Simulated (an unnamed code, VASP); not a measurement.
# V in VASP and in the unnamed code

```xyz
1
Lattice="-1.4637 1.4637 1.4637 1.4637 -1.4637 1.4637 1.4637 1.4637 -1.4637" Properties=species:S:1:pos:R:3 pbc="T T T"
V     0.0000    0.0000    0.0000
```

Alike in both runs: task single point; functional LDA; k mesh 15 × 15 × 15; occupations gaussian, width 0.03 eV; no spin polarisation.

|  | VASP | unnamed code |
| --- | --- | --- |
| version | VASP 6.6.1 | unnamed code |
| potentials or method | VASP PAW LDA potentials, release 64 (V_sv), cutoff 520 eV | plane waves (420 eV) with PAW, scalar-relativistic |
| valence electrons in the cell | 13 | 13 |

|  | VASP | unnamed code | unnamed code less VASP |
| --- | --- | --- | --- |
| pressure (GPa) | 0.1 | -0.4 | -0.56 |

LDA's correlation is that of Perdew and Zunger in VASP and of Perdew and Wang (1992) in the unnamed code.

Time and hardware:

- unnamed code: 0.57 s of wall time on 2 threads of an Arm Neoverse V2, started by `dft run input.yaml --threads 2 --pin off --max-ram 5120MiB --backend cpu --events-out ev --progress --plain --runs-dir out`.

Each time is that of a single run on a host shared with other jobs, which can slow it. A run may also have computed things that aren't shown. The unnamed code was a development build. These times show the scale of the cost.
